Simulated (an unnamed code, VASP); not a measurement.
## TaSi4W in VASP and in the unnamed code

```xyz
6
Lattice="4.9500 0.0000 0.0000 -2.4750 4.2869 0.0000 0.0000 0.0000 4.3212" Properties=species:S:1:pos:R:3 pbc="T T T"
Ta    0.0000    0.0000    0.0000
Si    2.4750    1.4290    0.0000
Si   -1.2618    2.1294    2.1606
Si    0.0000    4.3149    2.1606
Si    1.2618    2.1294    2.1606
W     0.0000    2.8579    0.0000
```

Change from the starting cell: species swapped into the CeZn4Ni type (P-6m2, No. 187).

Alike in both runs: functional PBE; k mesh 4 × 4 × 4; occupations gaussian, width 0.2 eV; no spin polarisation.

The unnamed code relaxed the structure, and its values are those at the end. VASP's run is a single point on that final structure, the one shown.

```csv
,VASP,unnamed code
version,VASP 6.6.1,unnamed code
potentials or method,"VASP PAW PBE potentials, release 64 (Ta_pv, Si, W_sv)","scalar-relativistic, plane waves, PAW"
plane-wave cutoff (eV),500,420
valence electrons in the cell,41,43
```

The unnamed code gave:

```
gap on the k mesh at the Fermi level (eV) : none
pressure (GPa)                            : 0.1
rms of the force components (eV/Å)        : 0.009
```

**Question.** What did VASP give for the same quantities?

**Answer.** gap on the k mesh at the Fermi level (eV): none; pressure (GPa): 0.1; rms of the force components (eV/Å): 0.015.

A gap of «none» marks a metal or a gap that the smearing closes. VASP's potentials hold 41 valence electrons a cell and the unnamed code's 43, so a difference there can come from the potentials and not from the codes.

The k mesh is coarse, so the values compare programs but aren't converged. Neither program's run includes spin-orbit coupling.

How long it took:

- unnamed code: 18 s of wall time on 1 thread of an Intel Xeon at 2.7 GHz, started by `dft run input.yaml --threads 1 --pin off --max-ram 2560MiB --backend cpu --events-out ev --progress --plain --runs-dir out`.

Each run was timed once on a shared host, so it is rough. The unnamed code's time covers its whole relaxation, of 5 steps. The unnamed code was a development build.
